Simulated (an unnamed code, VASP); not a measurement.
## One calculation of AgCl, two programs

```
Ag Cl
1.0
     0.00000    2.75603    2.75603
     2.75603    0.00000    2.75603
     2.75603    2.75603    0.00000
Ag Cl
1 1
Direct
  0.00000 0.00000 0.00000
  0.50000 0.50000 0.50000
```

Alike in both runs: functional PBE; dispersion D3(BJ); k mesh 8 × 8 × 8; occupations gaussian, width 0.02 eV; no spin polarisation.

The unnamed code relaxed the structure, and its values are those at the end. VASP's run is a single point on that final structure, the one shown.

|  | VASP | unnamed code |
| --- | --- | --- |
| version | VASP 6.6.1 | unnamed code |
| potentials or method | VASP PAW PBE potentials, release 64 (Ag, Cl) | scalar-relativistic, plane waves, PAW |
| plane-wave cutoff (eV) | 500 | 420 |
| valence electrons in the cell | 18 | 26 |

```tsv
	VASP	unnamed code	unnamed code less VASP
gap on the k mesh at the Fermi level (eV)	0.90	0.91	+0.003
least direct gap on the mesh (eV)	3.24	3.24	+0.002
pressure (GPa)	-0.2	0.0	+0.18
```

VASP's potentials hold 18 valence electrons a cell and the unnamed code's 26, so a difference there can come from the potentials and not from the codes.

Run times:

|  | unnamed code | VASP |
| --- | --- | --- |
| wall time | 3.5 s | not given |
| run on | 2 threads | 1 core |
| processor | Arm Neoverse V1 | AMD EPYC 7R13 |
| launch command | `dft run input.yaml --threads 2 --pin off --max-ram 5120MiB --backend cpu --events-out ev --progress --plain --runs-dir out` | `mpirun -np 1 vasp_std > vasp.out` |

Each run was timed once on a shared host, so it is rough. The unnamed code's time covers its whole relaxation, of 4 steps. The unnamed code was a development build. These times show the scale of the cost.
